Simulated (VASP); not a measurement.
Here is a VASP 6.6.1 calculation.

The input POSCAR:

```
Zr2N
1.0
    5.4116920015      0.0641810053     -0.0105989888
    0.0641810053      5.3685145407      0.0170933839
   -0.0064768525      0.0104454613      3.3323188630
Zr N
4 2
Direct
    0.3053222183      0.2989288023      0.0078890123
    0.7103364472      0.6874281378     -0.0024307968
    0.8029136314      0.2149180654      0.5113314201
    0.2067698786      0.7950469328      0.4891571630
    0.0011679288      0.0049348488     -0.0003489199
    0.5006021249      0.5102645533      0.5057727432
```

INCAR.step1

```
PREC     = Accurate       # precision mode
ENCUT    = 520            # plane-wave cutoff, eV
ISMEAR   = 0              # smearing method
SIGMA    = 0.1            # smearing width, eV
LREAL    = False          # projectors in reciprocal space
LASPH    = True           # aspherical terms in the spheres
NELM     = 60             # most SCF steps
NBANDS   = 38             # bands
GGA      = PE             # functional
ALGO     = Normal         # electronic algorithm
EDIFF    = 1E-4           # SCF threshold, eV
LWAVE    = True           # write WAVECAR
LCHARG   = False          # write CHGCAR
```

File INCAR.step2:

```
PREC     = Accurate       # precision mode
ENCUT    = 520            # plane-wave cutoff, eV
EDIFF    = 1E-6           # SCF threshold, eV
ISMEAR   = 0              # smearing method
SIGMA    = 0.1            # smearing width, eV
LREAL    = False          # projectors in reciprocal space
LASPH    = True           # aspherical terms in the spheres
NELM     = 60             # most SCF steps
ALGO     = Normal         # electronic algorithm
ISIF     = 2              # what is computed and relaxed
LWAVE    = False          # write WAVECAR
LCHARG   = False          # write CHGCAR
METAGGA  = R2SCAN         # meta-GGA
LMIXTAU  = True         
NBANDS   = 38             # bands
ISTART   = 1
```

The input KPOINTS:

```
Automatic mesh
0
Gamma
  6 6 8
```

Potentials or basis: VASP PAW PBE potentials, release 64 (Zr_sv, N).

Command:

```console
$ cat potpaw_PBE.64/Zr_sv/POTCAR potpaw_PBE.64/N/POTCAR > POTCAR
$ cp INCAR.step1 INCAR
$ mpirun -np 1 vasp_std > vasp.out
$ cp INCAR.step2 INCAR
$ mpirun -np 1 vasp_std > vasp.out
```

Task: What does it give for the pressure?

Result: 1.0 GPa.

Task: What does it give for the band gap on the k mesh?

Result: Zero (bands 29 and 30 overlap by 2.34 eV).

Task: Predict the largest force.

Result: 1.654 eV/Å.

Forces on the atoms (eV/Å):
```
Zr  -0.529 -0.351 -0.170
Zr   0.171  1.636  0.179
Zr   0.179 -0.858 -0.306
Zr  -0.321  0.514  0.443
N    0.184 -0.340  0.049
N    0.316 -0.601 -0.195
```

Caveat: the PAW data sets were made with another functional, which shifts forces and pressure a little.

Time and hardware: the r2SCAN single point behind this (6 atoms in its input) took 45 min (wall time) on one MPI rank of virtual AMD Turin. The host was shared with other jobs.
